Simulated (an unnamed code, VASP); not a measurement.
# Two plane-wave programs on ZrSi2

File INCAR:

```
SYSTEM = ZrSi2
PREC = Accurate
ENCUT = 600
EDIFF = 1E-6
ISMEAR = 0
SIGMA = 0.2
LREAL = .False.
LASPH = .True.
NELM = 80
ALGO = Normal
ISIF = 3
LWAVE = .False.
LCHARG = .False.
GGA = PE
IBRION = 2
NSW = 36
EDIFFG = -0.08
```

File KPOINTS:

```
regular mesh
0
Gamma
  4 4 4
  0 0 0
```

Contents of POSCAR:

```
ZrSi2
1.0
    1.9485439600     -7.0066412800      0.0000000000
    1.9485439600      7.0066412800      0.0000000000
    0.0000000000      0.0000000000      3.7721522900
Zr Si
2 4
Direct
    0.5982199900      0.4017800100      0.7500000000
    0.4017800100      0.5982199900      0.2500000000
    0.9343660000      0.0656340000      0.7500000000
    0.0656340000      0.9343660000      0.2500000000
    0.2410240100      0.7589759900      0.7500000000
    0.7589759900      0.2410240100      0.2500000000
```

Input for the unnamed code:

```yaml
crystal:
  lattice:
    - [1.94854396, -7.00664128, 0.0]
    - [1.94854396, 7.00664128, 0.0]
    - [0.0, 0.0, 3.77215229]
  atoms:
    - { symbol: Zr, position: [0.59821999, 0.40178001, 0.75] }
    - { symbol: Zr, position: [0.40178001, 0.59821999, 0.25] }
    - { symbol: Si, position: [0.934366, 0.065634, 0.75] }
    - { symbol: Si, position: [0.065634, 0.934366, 0.25] }
    - { symbol: Si, position: [0.24102401, 0.75897599, 0.75] }
    - { symbol: Si, position: [0.75897599, 0.24102401, 0.25] }
basis:
  ecutwfc: 420
kpoints:
  mp_grid: { grid: [4, 4, 4] }
hamiltonian:
  xc: pbe
scf:
  occupations: { method: gaussian, width: 0.2 }
  lower_state_search: "off"
output:
  forces: true
  stress: true
  eigenvalues: true
relax:
  adjacent_minimum: "off"
  f_tol: 0.08
  max_steps: 16
  cell: { stress_tol: 0.8 }
```

Change from the starting cell: species swapped into the YbBi2 type (Cmcm, No. 63).

Alike in both runs: task relaxation of cell and atoms; functional PBE; k mesh 4 × 4 × 4; occupations gaussian, width 0.2 eV; no spin polarisation.

|  | VASP | unnamed code |
| --- | --- | --- |
| version | VASP 6.6.1 | unnamed code |
| potentials or method | VASP PAW PBE potentials, release 64 (Zr_sv, Si) | scalar-relativistic, plane waves, PAW |
| plane-wave cutoff (eV) | 600 | 420 |
| valence electrons in the cell | 40 | 40 |

VASP gave:

* gap on the k mesh at the Fermi level, each at its own relaxed structure (eV): none
* relaxed volume (Å³/atom): 16.75
* relaxed length of the cell vector where the two differ most in proportion (Å): 7.509

**Question.** What did the unnamed code give for the same quantities?

**Answer.** gap on the k mesh at the Fermi level, each at its own relaxed structure (eV): none; relaxed volume (Å³/atom): 16.77; relaxed length of the cell vector where the two differ most in proportion (Å): 7.523.

A gap of «none» marks a metal or a gap that the smearing closes.

The k mesh is coarse, so the values compare programs but aren't converged.

Time and hardware:

- unnamed code: 22 s of wall time on 1 thread of an Arm Neoverse V2, started by `dft run input.yaml --threads 1 --pin off --max-ram 2560MiB --backend cpu --events-out ev --progress --plain --runs-dir out`.

Each time is that of a single run on a host shared with other jobs, which can slow it. The unnamed code's time covers its whole relaxation, of 7 steps. The unnamed code was a development build. These times show the scale of the cost.
